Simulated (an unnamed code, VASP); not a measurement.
## CdGa2: VASP beside the unnamed code

```xyz
3
Lattice="0.0000 3.0681 3.0681 3.0681 0.0000 3.0681 3.0681 3.0681 0.0000" Properties=species:S:1:pos:R:3 pbc="T T T"
Cd    0.0000    0.0000    0.0000
Ga    1.5341    1.5341    1.5341
Ga    4.6022    4.6022    4.6022
```

Alike in both runs: task relaxation of cell and atoms; functional PBE; k mesh 6 × 6 × 6; occupations gaussian, width 0.1 eV; no spin polarisation.

|  | VASP | unnamed code |
| --- | --- | --- |
| version | VASP 6.6.1 | unnamed code |
| potentials or method | VASP PAW PBE potentials, release 64 (Cd, Ga_d), cutoff 600 eV | scalar-relativistic, plane waves, PAW |
| valence electrons in the cell | 38 | 46 |

The unnamed code gave:

- gap on the k mesh at the Fermi level, each at its own relaxed structure (eV): none
- relaxed volume (Å³/atom): 22.60
- relaxed length of the cell vector where the two differ most in proportion (Å): 4.577

Question: What did VASP give for the same quantities?

Answer: gap on the k mesh at the Fermi level, each at its own relaxed structure (eV): none; relaxed volume (Å³/atom): 23.10; relaxed length of the cell vector where the two differ most in proportion (Å): 4.610.

A gap of «none» marks a metal or a gap that the smearing closes. VASP's potentials hold 38 valence electrons a cell and the unnamed code's 46, so a difference there can come from the potentials and not from the codes.

Noted on VASP's run: the volume moved by over 15 %.

Run times:

- unnamed code: 10 s of wall time on 1 thread of an AMD EPYC 7R43 (Zen 3), started by `dft run input.yaml --threads 1 --pin off --max-ram 2560MiB --backend cpu --events-out ev --progress --plain --runs-dir out`.

Each time is that of a single run on a host shared with other jobs, which can slow it. The unnamed code's time covers its whole relaxation, of 4 steps. The unnamed code was a development build. These times show the scale of the cost.
